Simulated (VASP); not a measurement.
# BaCo (P-6m2) in VASP: single point with PBE

Aim: the single point of BaCo with PBE.

Program: VASP 6.6.1. These are calculated values, not measurements. Logs are shortened: lines on timing, memory, paths and dates and some standing lists are left out, and cuts for length are marked.

## 1. The cell of the first run

The structure is hexagonal, space group P-6m2 (No. 187). Conventional cell: a = 3.229 Å, b = 3.229 Å, c = 5.273 Å, α = 90.00°, β = 90.00°, γ = 120.00°. Ba (site symmetry -6m2) has 6 Co at 3.23 Å and 6 Ba at 3.23 Å within 4.2 Å. Within 4.2 Å of Co (site symmetry -6m2) lie 6 Ba at 3.23 Å and 6 Co at 3.23 Å.

## 2. Single point, PBE

INCAR reads:

```
PREC = Accurate
ENCUT = 600
EDIFF = 1E-6
ISMEAR = -1
SIGMA = 0.1
LREAL = F
LASPH = T
NELM = 120
ALGO = Normal
ISIF = 2
LWAVE = F
LCHARG = T
GGA = PE
LELF = T
LVHAR = T
NBANDS = 16
GGA_COMPAT = F
```

KPOINTS reads:

```
Automatic mesh
0
Gamma
  7 7 4
```

POSCAR reads:

```
BaCo
1.0
    0.4730181863      1.4219386610      2.8603200957
    0.3056857406     -3.2022639313     -0.2813375448
    5.1150435988      0.5882881167     -1.1383405193
Ba Co
1 1
Direct
    0.0000000000      0.0000000000      0.0000000000
    0.3333330000      0.6666670000      0.5000000000
```

Potentials or basis: VASP PAW PBE potentials, release 64 (Ba_sv, Co).

Launch:

```
> cat potpaw_PBE.64/Ba_sv/POTCAR potpaw_PBE.64/Co/POTCAR > POTCAR
> mpirun -np 1 vasp_std > vasp.out
```

OUTCAR:

```text
PREC = Accurate
   ENCUT = 600
   EDIFF = 1E-6
   ISMEAR = -1
   LREAL = F
   LASPH = T
   NELM = 120
   ISIF = 2
   GGA = PE

 ion  position               nearest neighbor table
   1  0.000  0.000  0.000-   2 3.23   2 3.23   2 3.23   2 3.23   2 3.23   2 3.23
   2  0.333  0.667  0.500-   1 3.23   1 3.23   1 3.23   1 3.23   1 3.23   1 3.23

  LATTYP: Found a hexagonal cell.
 ALAT       =     3.2291000000
 C/A-ratio  =     1.6329934037

  Lattice vectors:

 A1 = (   0.4730181863,   1.4219386610,   2.8603200957)
 A2 = (   0.3056857406,  -3.2022639313,  -0.2813375448)
 A3 = (   5.1150435988,   0.5882881167,  -1.1383405193)

Analysis of symmetry for initial positions (statically):
=====================================================================
 Subroutine PRICEL returns:
 Original cell was already a primitive cell.

 Routine SETGRP: Setting up the symmetry group for a
 hexagonal supercell.

 Subroutine GETGRP returns: Found 12 space group operations
 (whereof 12 operations were pure point group operations)
 out of a pool of 24 trial point group operations.

The static configuration has the point symmetry D_3h.

Analysis of symmetry for dynamics (positions and initial velocities):
=====================================================================
 Subroutine PRICEL returns:
 Original cell was already a primitive cell.

 Routine SETGRP: Setting up the symmetry group for a
 hexagonal supercell.

 Subroutine GETGRP returns: Found 12 space group operations
 (whereof 12 operations were pure point group operations)
 out of a pool of 24 trial point group operations.

The dynamic configuration has the point symmetry D_3h.

 Subroutine INISYM returns: Found 12 space group operations
 (whereof 12 operations are pure point group operations),
 and found     1 'primitive' translations

----------------------------------------------------------------------------------------

                                     Primitive cell

  volume of cell :      47.6167

  direct lattice vectors                    reciprocal lattice vectors
     0.473018186  1.421938661  2.860320096     0.080030149 -0.022913780  0.347767466
     0.305685741 -3.202263931 -0.281337545     0.069331566 -0.318566952  0.146902290
     5.115043599  0.588288117 -1.138340519     0.183957496  0.021157202 -0.040939294
[... 79 lines left out ...]
   LSORBIT =      F    spin-orbit coupling
   LASPH  =      T    aspherical Exc in radial PAW
   ENCUT  =  600.0 eV  44.10 Ry    6.64 a.u.   6.45  6.45 10.53*2*pi/ulx,y,z
   NELM   =    120;   NELMIN=  2; NELMDL= -5     # of ELM steps
   EDIFF  = 0.1E-05   stopping-criterion for ELM
   LREAL  =      F    real-space projection
   EDIFFG = 0.1E-04   stopping-criterion for IOM
   NSW    =      0    number of steps for IOM
   IBRION =     -1    ionic relax: 0-MD 1-quasi-New 2-CG
   NFREE  =      0    steps in history (QN), initial steepest desc. (CG)
   ISIF   =      2    stress and relaxation
   ISYM   =      2    0-nonsym 1-usesym 2-fastsym
   POTIM  = 0.5000    time-step for ionic-motion
   TEBEG  =    0.0;   TEEND  =   0.0 temperature during run
   PSTRESS=    0.0 pullay stress
   NELECT =      19.0000    total number of electrons
   NUPDOWN=      -1.0000    fix difference up-down
   EMIN   =  10.00;   EMAX   =-10.00  energy-range for DOS
   EFERMI =   0.00;   METHOD = LEGACY
   ISMEAR =    -1;   SIGMA  =   0.10  broadening in eV -4-tet -1-fermi 0-gaus
   EFERMI_NEDOS =   21; number of points for ismear=-14 and -15
   IALGO  =     38    algorithm
   IMIX   =      4    mixing-type and parameters
     AMIX     =   0.40;   BMIX     =  1.00
     AMIX_MAG =   1.60;   BMIX_MAG =  1.00
  volume/ion in A,a.u.               =      23.81       160.67
  Fermi-wavevector in a.u.,A,eV,Ry     =   1.205238  2.277570 19.763806  1.452599
  Thomas-Fermi vector in A             =   2.340940
   LORBIT       =      0    0 simple, 1 ext, 2 COOP (PROOUT), +10 PAW based schemes
   GGA     = PE    functional components
   LHFCALC =     F    Hartree Fock is set to
   AEXX    =    0.0000 exact exchange contribution
   IVDW    =     0    specifies the selected vdW correction
   LEPSILON=     F    determine dielectric tensor
   LRPA    =     F    only Hartree local field effects (RPA)
 non-spin polarized calculation
  energy-cutoff  :      600.00
  volume of cell :       47.62
 maximum number of plane-waves:      1617
 NGX is ok and might be reduce to    28
   NGX = 13   NGY = 13   NGZ = 21

 number of electron      18.9999999 magnetization

 Free energy of the ion-electron system (eV)
  ---------------------------------------------------
  ext. energy  EPLUGINS =         0.00000000
  ---------------------------------------------------
  free energy    TOTEN  =        -6.16761263 eV

  energy without entropy =       -6.04013991  energy(sigma->0) =       -6.10387627

 E-fermi :   4.8619     XC(G=0): -10.3917

 val. band max:        4.6936317148   @ k =   0.4286  -0.0000   0.0000
 cond. band min:       4.9036748996   @ k =   0.2857   0.0000   0.2500
 fundamental gap:      0.2100431848
 Fermi energy:         4.8619227505

 k-point     1 :       0.0000    0.0000    0.0000
  band No.  band energies     occupation
      1     -24.0223      2.00000
      2      -9.0524      2.00000
      3      -6.7764      2.00000
      4      -6.7764      2.00000
      5       0.4537      2.00000
      6       3.6434      1.99999
[... 433 lines left out ...]
      3      -9.4431      2.00000
      4      -8.0195      2.00000
      5       2.9094      2.00000
      6       3.7849      1.99996
[... 8 lines left out ...]
     15      10.2197      0.00000
     16      12.6079      0.00000

------------------------ aborting loop because EDIFF is reached ----------------------------------------

  FORCE on cell =-STRESS in cart. coord.  units (eV):
  Direction    XX          YY          ZZ          XY          YZ          ZX
  --------------------------------------------------------------------------------------
  -------------------------------------------------------------------------------------
  Total       -2.1908997      2.2268454      2.0643321     -0.5149018      0.1145899      0.9963375
  in kB      -73.7179876     74.9274672     69.4593233    -17.3250870      3.8556478     33.5241270
  external PRESSURE =      23.5562676 kB  Pullay stress =       0.0000000 kB

 VOLUME and BASIS-vectors are now :
 -----------------------------------------------------------------------------
  energy-cutoff  :      600.00
  volume of cell :       47.62
      direct lattice vectors                 reciprocal lattice vectors
     0.473018186  1.421938661  2.860320096     0.080030149 -0.022913780  0.347767466
     0.305685741 -3.202263931 -0.281337545     0.069331566 -0.318566952  0.146902290
     5.115043599  0.588288117 -1.138340519     0.183957496  0.021157202 -0.040939294

 POSITION                                       TOTAL-FORCE (eV/Angst)
 -----------------------------------------------------------------------------------
      0.00000      0.00000      0.00000        -0.000000      0.000000      0.000000
      2.91898     -1.36672      0.19671         0.000000     -0.000000     -0.000000
 -----------------------------------------------------------------------------------
    total drift:                                0.000004      0.000124      0.000083

  FREE ENERGIE OF THE ION-ELECTRON SYSTEM (eV)
  ---------------------------------------------------
  free  energy   TOTEN  =        -6.1676126255 eV

  energy  without entropy=       -6.0401399144  energy(sigma->0) =       -6.10387627
```

Wall time 15 s (1 thread of Intel Xeon 6975P-C (Granite Rapids), shared host); peak memory 0.18 GiB.

What came out:

```yaml
Free_energy: -6.1676 eV
Pressure: 2.4 GPa
Band_gap_on_the_k_mesh: zero (an odd number of electrons rules out a gap without spin polarisation)
```

Caveat: spin-orbit coupling is left out, which moves the levels of the heavy elements; the run has no spin polarisation.
